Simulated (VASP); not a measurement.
The system is KI.

```
CELL_PARAMETERS angstrom
4.29120 0.00000 0.00000
0.00000 4.29120 0.00000
0.00000 0.00000 4.29120
ATOMIC_POSITIONS crystal
K 0.00000 0.00000 0.00000
I 0.50000 0.50000 0.50000
```

Base run:

```yaml
Program: VASP 6.6.1
Functional: r2SCAN
Potentials_or_basis: VASP PAW PBE potentials, release 64 (K_sv, I)
Cutoff: 550 eV
k_mesh: 4 × 4 × 4
Occupations: gaussian, width 0.01 eV
Spin: no spin polarisation
```

Its results: band gap on the k mesh 4.04 eV (least direct gap 4.41 eV); pressure 0.1 GPa.

The run is repeated on the same cell with these changes: functional from r2SCAN to B3LYP; cutoff from 550 eV to 400 eV. What comes out?

Band gap on the k mesh 4.71 eV (least direct gap 5.10 eV); pressure 1.1 GPa.

Caveats: the PAW data sets were made with another functional, which shifts forces and pressure a little; spin-orbit coupling is left out, which moves the levels of the heavy elements.

A k mesh can miss the band edges.

Wall times with 2 atoms in the input: r2SCAN single point, 61 s; B3LYP single point, 8 min. They ran on one MPI rank of AMD EPYC 7R13 (Zen 3). Launch command: `mpirun -np 1 vasp_std > vasp.out`. This isn't a like-for-like benchmark. The hosts were shared, so the times are rough.
